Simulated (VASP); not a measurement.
A run of VASP 6.6.1 is set up as follows.

INCAR

```
PREC = Accurate
ENCUT = 520
EDIFF = 1E-6
ISMEAR = 0
SIGMA = 0.15
LREAL = False
LASPH = True
NELM = 100
ALGO = Fast
ISIF = 2
LWAVE = False
LCHARG = False
GGA = PS
NBANDS = 22
```

File KPOINTS:

```
regular mesh
0
Gamma
  12 12 12
```

POSCAR

```
Bi
1.0
    2.2048096880      1.2729474669      3.9540000000
   -2.2048096880      1.2729474669      3.9540000000
    0.0000000000     -2.5458949338      3.9540000000
Bi
2
Direct
    0.2338900000      0.2338900000      0.2338900000
    0.7661100000      0.7661100000      0.7661100000
```

Potentials or basis: VASP PAW PBE potentials, release 64 (Bi_d).

Run with:

```bash
$ cat potpaw_PBE.64/Bi_d/POTCAR > POTCAR
$ mpirun -np 1 vasp_std > vasp.out
```

(1) Predict the band gap on the k mesh.

(2) Estimate the pressure.

Answers

(1) zero (bands 15 and 16 overlap by 0.32 eV).

(2) 2.8 GPa.

Caveat: the cell differs from its parent crystal (strain -0.030 along x and y, +0.000 along z); the PAW data sets were made with another functional, which shifts forces and pressure a little; spin-orbit coupling is left out, which moves the levels of the heavy elements.

Run time: the PBEsol single point behind this (2 atoms in its input) took 3.5 min of wall time on one MPI rank of Intel Xeon Platinum 8259CL (Skylake/Cascade Lake). The host was shared, so the time is rough.
